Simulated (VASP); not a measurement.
A run of VASP 6.6.1:

File INCAR:

```
SYSTEM = WSeS
ALGO     = Normal         ! electronic algorithm
DIPOL    = 0.5 0.5 0.635
EDIFF    = 1E-6           ! SCF threshold, eV
ENCUT    = 400            ! plane-wave cutoff, eV
GGA      = PS             ! functional
GGA_COMPAT= .FALSE.      
IDIPOL   = 3            
ISIF     = 2              ! what is computed and relaxed
ISMEAR   = 0              ! smearing method
IVDW     = 12             ! dispersion correction
LASPH    = .TRUE.         ! aspherical terms in the spheres
LCHARG   = .TRUE.         ! write CHGCAR
LDIPOL   = .TRUE.       
LELF     = .TRUE.         ! ELF
LREAL    = .FALSE.        ! projectors in reciprocal space
LVACPOTAV= .TRUE.       
LVHAR    = .TRUE.       
LWAVE    = .FALSE.        ! write WAVECAR
NBANDS   = 20             ! bands
NELM     = 120            ! most SCF steps
NELMDL   = -8           
PREC     = Accurate       ! precision mode
SIGMA    = 0.04           ! smearing width, eV
```

File KPOINTS:

```
k-points
0
G
  12 12 1
  0 0 0
```

The input POSCAR:

```
WSeS
1.0
    3.1784751323      0.0000000000      0.0000000000
   -1.5892375662      2.7526402098      0.0000000000
    0.0000000000      0.0000000000     24.6000000000
S W Se
1 1 1
Direct
    0.6666666667      0.3333333333      0.5698477709
    0.3333333333      0.6666666667      0.6323575089
    0.6666666667      0.3333333333      0.7020246225
```

Potentials or basis: VASP PAW PBE potentials, release 64 (S, W_sv, Se).

Run with:

```console
$ cat potpaw_PBE.64/S/POTCAR potpaw_PBE.64/W_sv/POTCAR potpaw_PBE.64/Se/POTCAR > POTCAR
$ mpirun -np 1 vasp_std > vasp.out
```

Hardware: 1 thread of Intel Xeon 8481C, on a shared host.

Q: Estimate the wall time of this run.

A: Run time: 2.1 min on 1 thread of Intel Xeon 8481C (shared host), peak memory 0.33 GiB. Counts: scf iterations 27, k points 19.
